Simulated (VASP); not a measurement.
# BaO (Fm-3m) in VASP: further runs

Runs on BaO. Level: LDA. Tasks: single point.

Program: VASP 6.6.1. These are calculated values, not measurements. Logs are shortened: lines on timing, memory, paths and dates and some standing lists are left out, and cuts for length are marked.

## (1) The cell of the first run

The structure is cubic, space group Fm-3m (No. 225). The conventional cell has a = 5.518 Å, b = 5.518 Å, c = 5.518 Å, α = 90.00°, β = 90.00°, γ = 90.00°. Ba (site symmetry m-3m) has 6 O at 2.76 Å within 3.6 Å. O (site symmetry m-3m) has 6 Ba at 2.76 Å within 3.6 Å.

## (2) Single point, LDA (volume scaled by 1.01)

File INCAR:

```
SYSTEM = BaO
  PREC = Accurate
  ENCUT = 600
  EDIFF = 1E-6
  ISMEAR = -1
  SIGMA = 0.02
  LREAL = .FALSE.
  LASPH = .TRUE.
  NELM = 120
  ALGO = Normal
  ISIF = 2
  LWAVE = .FALSE.
  LCHARG = .TRUE.
  GGA = CA
  LELF = .TRUE.
  LVHAR = .TRUE.
  NBANDS = 15
  GGA_COMPAT = .FALSE.
```

File KPOINTS:

```
regular mesh
0
G
  8 8 8
  0 0 0
```

File POSCAR:

```
BaO
1.0
    0.0000000000      2.7591362797      2.7591362797
    2.7591362797      0.0000000000      2.7591362797
    2.7591362797      2.7591362797      0.0000000000
Ba O
1 1
Direct
    0.0000000000      0.0000000000      0.0000000000
    0.5000000000      0.5000000000      0.5000000000
```

Potentials or basis: VASP PAW LDA potentials, release 64 (Ba_sv, O).

Launch:

```
cat potpaw_LDA.64/Ba_sv/POTCAR potpaw_LDA.64/O/POTCAR > POTCAR
mpirun -np 1 vasp_std > vasp.out
```

OUTCAR:

```text
SYSTEM = BaO
   PREC = Accurate
   ENCUT = 600
   EDIFF = 1E-6
   ISMEAR = -1
   LREAL = .FALSE.
   LASPH = .TRUE.
   NELM = 120
   ISIF = 2
   GGA = CA

 ion  position               nearest neighbor table
   1  0.000  0.000  0.000-   2 2.76   2 2.76   2 2.76   2 2.76   2 2.76   2 2.76
   2  0.500  0.500  0.500-   1 2.76   1 2.76   1 2.76   1 2.76   1 2.76   1 2.76

  LATTYP: Found a face centered cubic cell.
 ALAT       =     5.5182725594

  Lattice vectors:

 A1 = (   0.0000000000,   2.7591362797,   2.7591362797)
 A2 = (   2.7591362797,   0.0000000000,   2.7591362797)
 A3 = (   2.7591362797,   2.7591362797,   0.0000000000)

Analysis of symmetry for initial positions (statically):
=====================================================================
 Subroutine PRICEL returns:
 Original cell was already a primitive cell.

 Routine SETGRP: Setting up the symmetry group for a
 face centered cubic supercell.

 Subroutine GETGRP returns: Found 48 space group operations
 (whereof 48 operations were pure point group operations)
 out of a pool of 48 trial point group operations.

The static configuration has the point symmetry O_h .

Analysis of symmetry for dynamics (positions and initial velocities):
=====================================================================
 Subroutine PRICEL returns:
 Original cell was already a primitive cell.

 Routine SETGRP: Setting up the symmetry group for a
 face centered cubic supercell.

 Subroutine GETGRP returns: Found 48 space group operations
 (whereof 48 operations were pure point group operations)
 out of a pool of 48 trial point group operations.

The dynamic configuration has the point symmetry O_h .

 Subroutine INISYM returns: Found 48 space group operations
 (whereof 48 operations are pure point group operations),
 and found     1 'primitive' translations

----------------------------------------------------------------------------------------

                                     Primitive cell

  volume of cell :      42.0097

  direct lattice vectors                    reciprocal lattice vectors
     0.000000000  2.759136280  2.759136280    -0.181216130  0.181216130  0.181216130
     2.759136280  0.000000000  2.759136280     0.181216130 -0.181216130  0.181216130
     2.759136280  2.759136280  0.000000000     0.181216130  0.181216130 -0.181216130

  length of vectors
     3.902007947  3.902007947  3.902007947     0.313875545  0.313875545  0.313875545

  position of ions in fractional coordinates (direct lattice)
     0.000000000  0.000000000  0.000000000
     0.500000000  0.500000000  0.500000000

  ion indices of the primitive-cell ions
   primitive index   ion index
                 1           1
                 2           2

----------------------------------------------------------------------------------------

 KPOINTS: regular mesh

Automatic generation of k-mesh.
 Grid dimensions read from file:
 generate k-points for:    8    8    8

 Generating k-lattice:

  Cartesian coordinates                     Fractional coordinates (reciprocal lattice)
    -0.022652016  0.022652016  0.022652016     0.125000000  0.000000000  0.000000000
     0.022652016 -0.022652016  0.022652016     0.000000000  0.125000000  0.000000000
     0.022652016  0.022652016 -0.022652016     0.000000000  0.000000000  0.125000000

  Length of vectors
     0.039234443  0.039234443  0.039234443

  Shift w.r.t. Gamma in fractional coordinates (k-lattice)
     0.000000000  0.000000000  0.000000000

 Subroutine IBZKPT returns following result:
 ===========================================

 Found     29 irreducible k-points:

 Following reciprocal coordinates:
            Coordinates               Weight
  0.000000  0.000000  0.000000      1.000000
  0.125000  0.000000  0.000000      8.000000
  0.250000  0.000000  0.000000      8.000000
  0.375000  0.000000  0.000000      8.000000
  0.500000  0.000000  0.000000      4.000000
  0.125000  0.125000  0.000000      6.000000
[... 16 lines left out ...]
  0.500000  0.250000  0.125000     48.000000
 -0.375000  0.250000  0.125000     24.000000
 [... further k-points ...]
   k-points           NKPTS =     29   k-points in BZ     NKDIM =     29   number of bands    NBANDS=     15
   number of dos      NEDOS =    301   number of ions     NIONS =      2
   total plane-waves  NPLWV =  32768
   dimension x,y,z NGX =    32 NGY =   32 NGZ =   32
   dimension x,y,z NGXF=    64 NGYF=   64 NGZF=   64
   ions per type =               1   1
   NGX,Y,Z   is equivalent  to a cutoff of  13.63, 13.63, 13.63 a.u.
   NGXF,Y,Z  is equivalent  to a cutoff of  27.27, 27.27, 27.27 a.u.
 SYSTEM =  BaO
   PREC   = accura    normal or accurate (medium, high low for compatibility)
   ISTART =      0    job   : 0-new  1-cont  2-samecut
   ICHARG =      2    charge: 1-file 2-atom 10-const
   ISPIN  =      1    spin polarized calculation?
   LNONCOLLINEAR =      F non collinear calculations
   LSORBIT =      F    spin-orbit coupling
   LASPH  =      T    aspherical Exc in radial PAW
   ENCUT  =  600.0 eV  44.10 Ry    6.64 a.u.   7.79  7.79  7.79*2*pi/ulx,y,z
   NELM   =    120;   NELMIN=  2; NELMDL= -5     # of ELM steps
   EDIFF  = 0.1E-05   stopping-criterion for ELM
   LREAL  =      F    real-space projection
   EDIFFG = 0.1E-04   stopping-criterion for IOM
   NSW    =      0    number of steps for IOM
   IBRION =     -1    ionic relax: 0-MD 1-quasi-New 2-CG
   NFREE  =      0    steps in history (QN), initial steepest desc. (CG)
   ISIF   =      2    stress and relaxation
   ISYM   =      2    0-nonsym 1-usesym 2-fastsym
   POTIM  = 0.5000    time-step for ionic-motion
   TEBEG  =    0.0;   TEEND  =   0.0 temperature during run
   PSTRESS=    0.0 pullay stress
   NELECT =      16.0000    total number of electrons
   NUPDOWN=      -1.0000    fix difference up-down
   EMIN   =  10.00;   EMAX   =-10.00  energy-range for DOS
   EFERMI =   0.00;   METHOD = LEGACY
   ISMEAR =    -1;   SIGMA  =   0.02  broadening in eV -4-tet -1-fermi 0-gaus
   EFERMI_NEDOS =   21; number of points for ismear=-14 and -15
   IALGO  =     38    algorithm
   IMIX   =      4    mixing-type and parameters
     AMIX     =   0.40;   BMIX     =  1.00
     AMIX_MAG =   1.60;   BMIX_MAG =  1.00
  volume/ion in A,a.u.               =      21.00       141.75
  Fermi-wavevector in a.u.,A,eV,Ry     =   1.186675  2.242490 19.159680  1.408197
  Thomas-Fermi vector in A             =   2.322842
   LORBIT       =      0    0 simple, 1 ext, 2 COOP (PROOUT), +10 PAW based schemes
   GGA     = CA    functional components
   LHFCALC =     F    Hartree Fock is set to
   AEXX    =    0.0000 exact exchange contribution
   IVDW    =     0    specifies the selected vdW correction
   LEPSILON=     F    determine dielectric tensor
   LRPA    =     F    only Hartree local field effects (RPA)
 non-spin polarized calculation
  energy-cutoff  :      600.00
  volume of cell :       42.01
 maximum number of plane-waves:      1424
   NGX = 15   NGY = 15   NGZ = 15

 number of electron      15.9999998 magnetization

 Free energy of the ion-electron system (eV)
  ---------------------------------------------------
  ext. energy  EPLUGINS =         0.00000000
  ---------------------------------------------------
  free energy    TOTEN  =       -13.10838306 eV

  energy without entropy =      -13.10838306  energy(sigma->0) =      -13.10838306

 E-fermi :   2.0787     XC(G=0): -10.1205

 val. band max:        1.6135637517   @ k =   0.5000   0.5000   0.0000
 cond. band min:       3.3980538533   @ k =   0.5000   0.5000   0.0000
 fundamental gap:      1.7844901016
 Fermi energy:         2.0787484961

 k-point     1 :       0.0000    0.0000    0.0000
  band No.  band energies     occupation
      1     -24.1362      2.00000
      2     -13.1136      2.00000
      3      -8.6264      2.00000
      4      -8.6264      2.00000
      5      -8.6264      2.00000
      6       1.2202      2.00000
      7       1.2202      2.00000
      8       1.2202      2.00000
      9       4.9864      0.00000
     10       6.2087      0.00000
     11       6.2087      0.00000
     12       6.2087      0.00000
     13       8.5519      0.00000
     14       8.5519      0.00000
     15      11.3015      0.00000

 k-point     2 :       0.1250    0.0000    0.0000
  band No.  band energies     occupation
      1     -24.0973      2.00000
      2     -13.2335      2.00000
      3      -8.6578      2.00000
      4      -8.6457      2.00000
      5      -8.6457      2.00000
      6       0.8636      2.00000
      7       1.0121      2.00000
      8       1.0121      2.00000
      9       5.6410      0.00000
     10       6.0745      0.00000
     11       6.5067      0.00000
     12       6.5067      0.00000
     13       8.9627      0.00000
     14       8.9627      0.00000
     15      12.2979      0.00000

 k-point     3 :       0.2500    0.0000    0.0000
  band No.  band energies     occupation
      1     -24.0007      2.00000
      2     -13.5224      2.00000
      3      -8.7279      2.00000
      4      -8.6913      2.00000
      5      -8.6913      2.00000
      6       0.2060      2.00000
      7       0.5700      2.00000
      8       0.5700      2.00000
      9       5.9592      0.00000
     10       7.2623      0.00000
     11       7.3148      0.00000
     12       7.3148      0.00000
     13       9.9785      0.00000
     14       9.9785      0.00000
     15      14.4498      0.00000

 k-point     4 :       0.3750    0.0000    0.0000
  band No.  band energies     occupation
      1     -23.9004      2.00000
      2     -13.8109      2.00000
      3      -8.7908      2.00000
      4      -8.7352      2.00000
      5      -8.7352      2.00000
      6      -0.3185      2.00000
      7       0.1888      2.00000
      8       0.1888      2.00000
      9       6.2450      0.00000
     10       8.2982      0.00000
     11       8.2982      0.00000
     12       8.8917      0.00000
     13      11.2653      0.00000
     14      11.2653      0.00000
     15      15.4453      0.00000
[... 307 lines left out ...]
 k-point    22 :       0.3750    0.2500    0.1250
  band No.  band energies     occupation
      1     -23.9310      2.00000
      2     -13.5638      2.00000
      3      -9.0829      2.00000
      4      -8.8687      2.00000
      5      -8.7730      2.00000
      6       0.0816      2.00000
      7       0.5476      2.00000
      8       1.1774      2.00000
      9       5.0966      0.00000
     10       7.1995      0.00000
     11       8.2176      0.00000
     12       8.5859      0.00000
     13      10.2573      0.00000
     14      10.9422      0.00000
     15      15.9414      0.00000

 k-point    23 :       0.5000    0.2500    0.1250
  band No.  band energies     occupation
      1     -23.8517      2.00000
      2     -13.6912      2.00000
      3      -9.2778      2.00000
      4      -9.1236      2.00000
      5      -8.7407      2.00000
      6       0.0851      2.00000
      7       0.3648      2.00000
      8       1.0143      2.00000
      9       5.6171      0.00000
     10       7.5153      0.00000
     11       8.9857      0.00000
     12       9.1214      0.00000
     13      11.1851      0.00000
     14      12.6142      0.00000
     15      14.2794      0.00000

 k-point    24 :      -0.3750    0.2500    0.1250
  band No.  band energies     occupation
      1     -23.8182      2.00000
      2     -13.7452      2.00000
      3      -9.3002      2.00000
      4      -9.2812      2.00000
      5      -8.7288      2.00000
      6      -0.0226      2.00000
      7       0.6275      2.00000
      8       0.6980      2.00000
      9       6.3597      0.00000
     10       6.9719      0.00000
     11       9.4948      0.00000
     12       9.4967      0.00000
     13      11.7767      0.00000
     14      13.3472      0.00000
     15      13.6468      0.00000

 [... further k-points ...]
[... 5 lines left out ...]
  --------------------------------------------------------------------------------------
  -------------------------------------------------------------------------------------
  Total       -0.4617485     -0.4617485     -0.4617485      0.0000000      0.0000000     -0.0000000
  in kB      -17.6102956    -17.6102956    -17.6102956      0.0000000      0.0000000     -0.0000000
  external PRESSURE =     -17.6102956 kB  Pullay stress =       0.0000000 kB

 VOLUME and BASIS-vectors are now :
 -----------------------------------------------------------------------------
  energy-cutoff  :      600.00
  volume of cell :       42.01
      direct lattice vectors                 reciprocal lattice vectors
     0.000000000  2.759136280  2.759136280    -0.181216130  0.181216130  0.181216130
     2.759136280  0.000000000  2.759136280     0.181216130 -0.181216130  0.181216130
     2.759136280  2.759136280  0.000000000     0.181216130  0.181216130 -0.181216130

 POSITION                                       TOTAL-FORCE (eV/Angst)
 -----------------------------------------------------------------------------------
      0.00000      0.00000      0.00000        -0.000000     -0.000000      0.000000
      2.75914      2.75914      2.75914         0.000000      0.000000     -0.000000
 -----------------------------------------------------------------------------------
    total drift:                                0.000000     -0.000000      0.000000

  FREE ENERGIE OF THE ION-ELECTRON SYSTEM (eV)
  ---------------------------------------------------
  free  energy   TOTEN  =       -13.1083830551 eV

  energy  without entropy=      -13.1083830551  energy(sigma->0) =      -13.10838306
```

It took 31 s on 1 thread of Intel Xeon 8259CL, shared host; peak memory 0.16 GiB.

What came out:

| Item | Value |
| --- | --- |
| Free energy | -13.1084 eV |
| Pressure | -1.8 GPa |
| Band gap on the k mesh | 1.78 eV, direct |

Caveat: spin-orbit coupling is left out, which moves the levels of the heavy elements.

(Continued in part 2 of 2.)
